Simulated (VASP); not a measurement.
# C (Fd-3m) in VASP: notebook

The runs below take C through single point, with PBE.

Program: VASP 6.6.1. These are calculated values, not measurements. Logs are shortened: lines on timing, memory, paths and dates and some standing lists are left out, and cuts for length are marked.

## (1) The cell of the first run

The structure is cubic, space group Fd-3m (No. 227). The conventional cell has a = 3.499 Å, b = 3.499 Å, c = 3.499 Å, α = 90.00°, β = 90.00°, γ = 90.00°. C (site symmetry -43m) has 4 C at 1.52 Å within 2.0 Å.

## (2) Single point, PBE (volume scaled by 0.9405)

Contents of INCAR:

```
SYSTEM = C
  ALGO = Normal
  EDIFF = 1E-7
  ENCUT = 520
  GGA = PE
  ISIF = 2
  ISMEAR = -1
  LASPH = .True.
  LCHARG = .False.
  LREAL = .False.
  LWAVE = .False.
  NBANDS = 11
  NELM = 100
  PREC = Accurate
  SIGMA = 0.05
```

Contents of KPOINTS:

```
k-points
0
Gamma
  13 13 13
  0 0 0
```

Contents of POSCAR:

```
C
1.0
    0.0000000000      1.7496631617      1.7496631617
    1.7496631617      0.0000000000      1.7496631617
    1.7496631617      1.7496631617      0.0000000000
C
2
Direct
    0.0000000000      0.0000000000      0.0000000000
    0.2500000000      0.2500000000      0.2500000000
```

Potentials or basis: VASP PAW PBE potentials, release 64 (C).

Command:

```
cat potpaw_PBE.64/C/POTCAR > POTCAR
mpirun -np 1 vasp_std > vasp.out
```

OUTCAR:

```text
SYSTEM = C
   EDIFF = 1E-7
   ENCUT = 520
   GGA = PE
   ISIF = 2
   ISMEAR = -1
   LASPH = .True.
   LREAL = .False.
   NELM = 100
   PREC = Accurate

 ion  position               nearest neighbor table
   1  0.000  0.000  0.000-   2 1.52   2 1.52   2 1.52   2 1.52
   2  0.250  0.250  0.250-   1 1.52   1 1.52   1 1.52   1 1.52

  LATTYP: Found a face centered cubic cell.
 ALAT       =     3.4993263234

  Lattice vectors:

 A1 = (   0.0000000000,   1.7496631617,   1.7496631617)
 A2 = (   1.7496631617,   0.0000000000,   1.7496631617)
 A3 = (   1.7496631617,   1.7496631617,   0.0000000000)

Analysis of symmetry for initial positions (statically):
=====================================================================
 Subroutine PRICEL returns:
 Original cell was already a primitive cell.

 Routine SETGRP: Setting up the symmetry group for a
 face centered cubic supercell.

 Subroutine GETGRP returns: Found 48 space group operations
 (whereof 24 operations were pure point group operations)
 out of a pool of 48 trial point group operations.

The static configuration has the point symmetry T_d .
 The point group associated with its full space group is O_h .

Analysis of symmetry for dynamics (positions and initial velocities):
=====================================================================
 Subroutine PRICEL returns:
 Original cell was already a primitive cell.

 Routine SETGRP: Setting up the symmetry group for a
 face centered cubic supercell.

 Subroutine GETGRP returns: Found 48 space group operations
 (whereof 24 operations were pure point group operations)
 out of a pool of 48 trial point group operations.

The dynamic configuration has the point symmetry T_d .
 The point group associated with its full space group is O_h .

 Subroutine INISYM returns: Found 48 space group operations
 (whereof 24 operations are pure point group operations),
 and found     1 'primitive' translations

----------------------------------------------------------------------------------------

                                     Primitive cell

  volume of cell :      10.7126

  direct lattice vectors                    reciprocal lattice vectors
     0.000000000  1.749663162  1.749663162    -0.285769290  0.285769290  0.285769290
     1.749663162  0.000000000  1.749663162     0.285769290 -0.285769290  0.285769290
     1.749663162  1.749663162  0.000000000     0.285769290  0.285769290 -0.285769290

  length of vectors
     2.474397373  2.474397373  2.474397373     0.494966930  0.494966930  0.494966930

  position of ions in fractional coordinates (direct lattice)
     0.000000000  0.000000000  0.000000000
     0.250000000  0.250000000  0.250000000

  ion indices of the primitive-cell ions
   primitive index   ion index
                 1           1
                 2           2

----------------------------------------------------------------------------------------

 KPOINTS: k-points

Automatic generation of k-mesh.
 Grid dimensions read from file:
 generate k-points for:   13   13   13

 Generating k-lattice:

  Cartesian coordinates                     Fractional coordinates (reciprocal lattice)
    -0.021982253  0.021982253  0.021982253     0.076923077  0.000000000  0.000000000
     0.021982253 -0.021982253  0.021982253     0.000000000  0.076923077  0.000000000
     0.021982253  0.021982253 -0.021982253     0.000000000  0.000000000  0.076923077

  Length of vectors
     0.038074379  0.038074379  0.038074379

  Shift w.r.t. Gamma in fractional coordinates (k-lattice)
     0.000000000  0.000000000  0.000000000

 Subroutine IBZKPT returns following result:
 ===========================================

 Found     84 irreducible k-points:

 Following reciprocal coordinates:
            Coordinates               Weight
  0.000000  0.000000  0.000000      1.000000
  0.076923  0.000000  0.000000      8.000000
  0.153846  0.000000  0.000000      8.000000
  0.230769  0.000000  0.000000      8.000000
  0.307692  0.000000  0.000000      8.000000
  0.384615  0.000000  0.000000      8.000000
[... 16 lines left out ...]
  0.384615  0.153846  0.000000     24.000000
  0.461538  0.153846  0.000000     24.000000
 [... further k-points ...]
   k-points           NKPTS =     84   k-points in BZ     NKDIM =     84   number of bands    NBANDS=     11
   number of dos      NEDOS =    301   number of ions     NIONS =      2
   total plane-waves  NPLWV =   5832
   dimension x,y,z NGX =    18 NGY =   18 NGZ =   18
   dimension x,y,z NGXF=    36 NGYF=   36 NGZF=   36
   ions per type =               2
   NGX,Y,Z   is equivalent  to a cutoff of  12.09, 12.09, 12.09 a.u.
   NGXF,Y,Z  is equivalent  to a cutoff of  24.19, 24.19, 24.19 a.u.
 SYSTEM =  C
   PREC   = accura    normal or accurate (medium, high low for compatibility)
   ISTART =      0    job   : 0-new  1-cont  2-samecut
   ICHARG =      2    charge: 1-file 2-atom 10-const
   ISPIN  =      1    spin polarized calculation?
   LNONCOLLINEAR =      F non collinear calculations
   LSORBIT =      F    spin-orbit coupling
   LASPH  =      T    aspherical Exc in radial PAW
   ENCUT  =  520.0 eV  38.22 Ry    6.18 a.u.   4.60  4.60  4.60*2*pi/ulx,y,z
   NELM   =    100;   NELMIN=  2; NELMDL= -5     # of ELM steps
   EDIFF  = 0.1E-06   stopping-criterion for ELM
   LREAL  =      F    real-space projection
   EDIFFG = 0.1E-05   stopping-criterion for IOM
   NSW    =      0    number of steps for IOM
   IBRION =     -1    ionic relax: 0-MD 1-quasi-New 2-CG
   NFREE  =      0    steps in history (QN), initial steepest desc. (CG)
   ISIF   =      2    stress and relaxation
   ISYM   =      2    0-nonsym 1-usesym 2-fastsym
   POTIM  = 0.5000    time-step for ionic-motion
   TEBEG  =    0.0;   TEEND  =   0.0 temperature during run
   PSTRESS=    0.0 pullay stress
   NELECT =       8.0000    total number of electrons
   NUPDOWN=      -1.0000    fix difference up-down
   EMIN   =  10.00;   EMAX   =-10.00  energy-range for DOS
   EFERMI =   0.00;   METHOD = LEGACY
   ISMEAR =    -1;   SIGMA  =   0.05  broadening in eV -4-tet -1-fermi 0-gaus
   EFERMI_NEDOS =   21; number of points for ismear=-14 and -15
   IALGO  =     38    algorithm
   IMIX   =      4    mixing-type and parameters
     AMIX     =   0.40;   BMIX     =  1.00
     AMIX_MAG =   1.60;   BMIX_MAG =  1.00
  volume/ion in A,a.u.               =       5.36        36.15
  Fermi-wavevector in a.u.,A,eV,Ry     =   1.485276  2.806764 30.015045  2.206044
  Thomas-Fermi vector in A             =   2.598708
   LORBIT       =      0    0 simple, 1 ext, 2 COOP (PROOUT), +10 PAW based schemes
   GGA     = PE    functional components
   LHFCALC =     F    Hartree Fock is set to
   AEXX    =    0.0000 exact exchange contribution
   IVDW    =     0    specifies the selected vdW correction
   LEPSILON=     F    determine dielectric tensor
   LRPA    =     F    only Hartree local field effects (RPA)
 non-spin polarized calculation
  energy-cutoff  :      520.00
  volume of cell :       10.71
 maximum number of plane-waves:       299
   NGX =  9   NGY =  9   NGZ =  9

 number of electron       8.0000001 magnetization

 Free energy of the ion-electron system (eV)
  ---------------------------------------------------
  ext. energy  EPLUGINS =         0.00000000
  ---------------------------------------------------
  free energy    TOTEN  =       -18.12153216 eV

  energy without entropy =      -18.12153216  energy(sigma->0) =      -18.12153216

 E-fermi :  11.4381     XC(G=0): -13.5402

 val. band max:       10.5760731798   @ k =   0.0000   0.0000   0.0000
 cond. band min:      14.8433649787   @ k =   0.3846   0.3846   0.0000
 fundamental gap:      4.2672917989
 Fermi energy:        11.4381169307

 k-point     1 :       0.0000    0.0000    0.0000
  band No.  band energies     occupation
      1     -11.6861      2.00000
      2      10.5761      2.00000
      3      10.5761      2.00000
      4      10.5761      2.00000
      5      16.3244      0.00000
      6      16.3244      0.00000
      7      16.3244      0.00000
      8      25.2451      0.00000
      9      30.6209      0.00000
     10      37.7493      0.00000
     11      37.7493      0.00000

 k-point     2 :       0.0769    0.0000    0.0000
  band No.  band energies     occupation
      1     -11.5159      2.00000
      2       9.4596      2.00000
      3      10.2789      2.00000
      4      10.2789      2.00000
      5      16.7134      0.00000
      6      16.7134      0.00000
      7      17.0140      0.00000
      8      25.3473      0.00000
      9      30.9019      0.00000
     10      35.6878      0.00000
     11      35.6878      0.00000

 k-point     3 :       0.1538    0.0000    0.0000
  band No.  band energies     occupation
      1     -11.0062      2.00000
      2       7.0951      2.00000
      3       9.6126      2.00000
      4       9.6126      2.00000
      5      17.5891      0.00000
      6      17.5891      0.00000
      7      18.1686      0.00000
      8      25.6379      0.00000
      9      31.5245      0.00000
     10      34.0342      0.00000
     11      34.0342      0.00000

 k-point     4 :       0.2308    0.0000    0.0000
  band No.  band energies     occupation
      1     -10.1627      2.00000
      2       4.3904      2.00000
      3       8.8950      2.00000
      4       8.8950      2.00000
      5      18.4616      0.00000
      6      18.4616      0.00000
      7      19.0817      0.00000
      8      26.0501      0.00000
      9      32.0013      0.00000
     10      33.4163      0.00000
     11      33.4163      0.00000

 k-point     5 :       0.3077    0.0000    0.0000
  band No.  band energies     occupation
      1      -8.9978      2.00000
      2       1.6841      2.00000
      3       8.2910      2.00000
      4       8.2910      2.00000
      5      19.0181      0.00000
      6      19.0181      0.00000
      7      19.6798      0.00000
      8      26.4499      0.00000
      9      32.2579      0.00000
     10      33.9543      0.00000
     11      33.9543      0.00000
[... 211 lines left out ...]
 k-point    21 :       0.2308    0.1538    0.0000
  band No.  band energies     occupation
      1     -10.1616      2.00000
      2       6.1971      2.00000
      3       7.3576      2.00000
      4       8.1902      2.00000
      5      15.9622      0.00000
      6      20.6895      0.00000
      7      20.6984      0.00000
      8      23.5401      0.00000
      9      31.3721      0.00000
     10      32.6309      0.00000
     11      38.1885      0.00000

 k-point    22 :       0.3077    0.1538    0.0000
  band No.  band energies     occupation
      1      -9.2148      2.00000
      2       3.7284      2.00000
      3       6.7972      2.00000
      4       7.5013      2.00000
      5      16.7443      0.00000
      6      21.4619      0.00000
      7      21.4856      0.00000
      8      23.1803      0.00000
      9      32.1389      0.00000
     10      32.9410      0.00000
     11      37.8556      0.00000

 k-point    23 :       0.3846    0.1538    0.0000
  band No.  band energies     occupation
      1      -7.9577      2.00000
      2       1.2123      2.00000
      3       6.4890      2.00000
      4       6.6921      2.00000
      5      17.4469      0.00000
      6      21.7158      0.00000
      7      21.9580      0.00000
      8      23.7334      0.00000
      9      32.5486      0.00000
     10      33.5354      0.00000
     11      38.3178      0.00000

 k-point    24 :       0.4615    0.1538    0.0000
  band No.  band energies     occupation
      1      -6.4453      2.00000
      2      -1.1382      2.00000
      3       5.9573      2.00000
      4       6.4513      2.00000
      5      17.8778      0.00000
      6      21.5569      0.00000
      7      22.2000      0.00000
      8      25.0514      0.00000
      9      31.8964      0.00000
     10      34.9466      0.00000
     11      38.4906      0.00000

 [... further k-points ...]

------------------------ aborting loop because EDIFF is reached ----------------------------------------

  FORCE on cell =-STRESS in cart. coord.  units (eV):
  Direction    XX          YY          ZZ          XY          YZ          ZX
  --------------------------------------------------------------------------------------
  -------------------------------------------------------------------------------------
  Total        2.0488451      2.0488451      2.0488451      0.0000000      0.0000000      0.0000000
  in kB      306.4265395    306.4265395    306.4265395      0.0000000      0.0000000      0.0000000
  external PRESSURE =     306.4265395 kB  Pullay stress =       0.0000000 kB

 VOLUME and BASIS-vectors are now :
 -----------------------------------------------------------------------------
  energy-cutoff  :      520.00
  volume of cell :       10.71
      direct lattice vectors                 reciprocal lattice vectors
     0.000000000  1.749663162  1.749663162    -0.285769290  0.285769290  0.285769290
     1.749663162  0.000000000  1.749663162     0.285769290 -0.285769290  0.285769290
     1.749663162  1.749663162  0.000000000     0.285769290  0.285769290 -0.285769290

 POSITION                                       TOTAL-FORCE (eV/Angst)
 -----------------------------------------------------------------------------------
      0.00000      0.00000      0.00000        -0.000000     -0.000000     -0.000000
      0.87483      0.87483      0.87483         0.000000      0.000000      0.000000
 -----------------------------------------------------------------------------------
    total drift:                               -0.000000     -0.000000     -0.000000

  FREE ENERGIE OF THE ION-ELECTRON SYSTEM (eV)
  ---------------------------------------------------
  free  energy   TOTEN  =       -18.1215321625 eV

  energy  without entropy=      -18.1215321624  energy(sigma->0) =      -18.12153216
```

Wall time 13 s (1 thread of Intel Xeon 8259CL, shared host); peak memory 0.12 GiB.

Results:

```yaml
Free_energy: -18.1215 eV
Pressure: 30.6 GPa
Band_gap_on_the_k_mesh: 4.27 eV, indirect (least direct gap 5.75 eV)
```

 A k mesh can miss the band edges.

## (3) Single point, PBE (volume scaled by 0.97)

Contents of INCAR:

```
PREC = Accurate ; ENCUT = 520
EDIFF = 1E-6 ; ISMEAR = -1
SIGMA = 0.05 ; LREAL = False
LASPH = True ; NELM = 80
ALGO = Normal ; ISIF = 2
LWAVE = False ; LCHARG = False
GGA = PE ; NBANDS = 11
```

Contents of KPOINTS:

```
Automatic mesh
0
Gamma
  13 13 13
```

Contents of POSCAR:

```
C
1.0
    0.0000000000      1.7677686436      1.7677686436
    1.7677686436      0.0000000000      1.7677686436
    1.7677686436      1.7677686436      0.0000000000
C
2
Direct
    0.0000000000      0.0000000000      0.0000000000
    0.2500000000      0.2500000000      0.2500000000
```

Potentials or basis: VASP PAW PBE potentials, release 64 (C).

Command:

```
cat potpaw_PBE.64/C/POTCAR > POTCAR
mpirun -np 1 vasp_std > vasp.out
```

It took 13 s on 1 thread of Intel Xeon 8259CL, shared host; peak memory 0.12 GiB.

Results (log left out):

```
Free energy            : -18.1692 eV
Pressure               : 14.7 GPa
Band gap on the k mesh : 4.20 eV, indirect (least direct gap 5.66 eV)
```

Levels at points of the mesh, in eV from the valence-band top:
| k point | band 1 | band 2 | band 3 | band 4 | band 5 | band 6 | band 7 | band 8 | band 9 |
| --- | --- | --- | --- | --- | --- | --- | --- | --- | --- |
| (0.00, 0.00, 0.00) | -21.84 | 0.00 | 0.00 | 0.00 | 5.66 | 5.66 | 5.66 | 13.94 | 19.63 |

 A k mesh can miss the band edges.
